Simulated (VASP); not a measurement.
The system is Al.

```
Al
1.0
     0.00000    3.02306    3.02306
     3.02306    0.00000    3.02306
     3.02306    3.02306    0.00000
Al
2
Direct
  0.00000 0.00000 0.00000
  0.25000 0.25000 0.25000
```

This isn't the form of Al at room conditions, which is fcc.

Base run:

* Program: VASP 6.6.1
* Functional: LDA
* Potentials or basis: VASP PAW LDA potentials, release 64 (Al)
* Cutoff: 500 eV
* k mesh: 9 × 9 × 9
* Occupations: fermi-dirac, width 0.08 eV
* Spin: no spin polarisation

Its results: band gap on the k mesh zero (bands 3 and 4 overlap by 3.08 eV); pressure -1.8 GPa.

Question: The run is repeated on the same cell with these changes: functional from LDA to r2SCAN; potentials or basis from VASP PAW LDA potentials, release 64 (Al) to VASP PAW PBE potentials, release 64 (Al); cutoff from 500 eV to 550 eV. What comes out?

Answer: Band gap on the k mesh zero (bands 3 and 4 overlap by 3.27 eV); pressure -0.5 GPa.

Caveats: the PAW data sets were made with another functional, which shifts forces and pressure a little (at least some runs).

Wall-clock times with 2 atoms in the input: LDA single point, 14 s; r2SCAN single point, 38 s. They ran on one MPI rank of Intel Xeon 8481C. Launch command: `mpirun -np 1 vasp_std > vasp.out`. Each time covers all that its run computed. The hosts were shared with other jobs.
